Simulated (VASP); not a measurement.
A run of VASP 6.6.1 is set up as follows.

The input INCAR:

```
SYSTEM = Al
  PREC = Accurate
  ENCUT = 500
  EDIFF = 1E-6
  ISMEAR = -1
  SIGMA = 0.05
  LREAL = .FALSE.
  LASPH = .TRUE.
  NELM = 120
  ALGO = Normal
  ISIF = 2
  LWAVE = .FALSE.
  LCHARG = .FALSE.
  GGA = CA
  NBANDS = 8
  GGA_COMPAT = .FALSE.
```

File KPOINTS:

```
regular mesh
0
G
  22 22 22
  0 0 0
```

File POSCAR:

```
Al
1.0
    0.0000000000      1.9920119614      1.9920119614
    1.9920119614      0.0000000000      1.9920119614
    1.9920119614      1.9920119614      0.0000000000
Al
1
Direct
    0.0000000000      0.0000000000      0.0000000000
```

Potentials or basis: VASP PAW LDA potentials, release 64 (Al).

Run with:

```sh
$ cat potpaw_LDA.64/Al/POTCAR > POTCAR
$ mpirun -np 1 vasp_std > vasp.out
```

**Question.** Estimate the pressure.

**Answer.** 0.1 GPa.

**Question.** Estimate the band gap on the k mesh.

**Answer.** Zero (an odd number of electrons rules out a gap without spin polarisation).

The LDA single point behind this took 19 s of wall time on one MPI rank of Intel Xeon 8481C. The host was shared, so the time is rough.
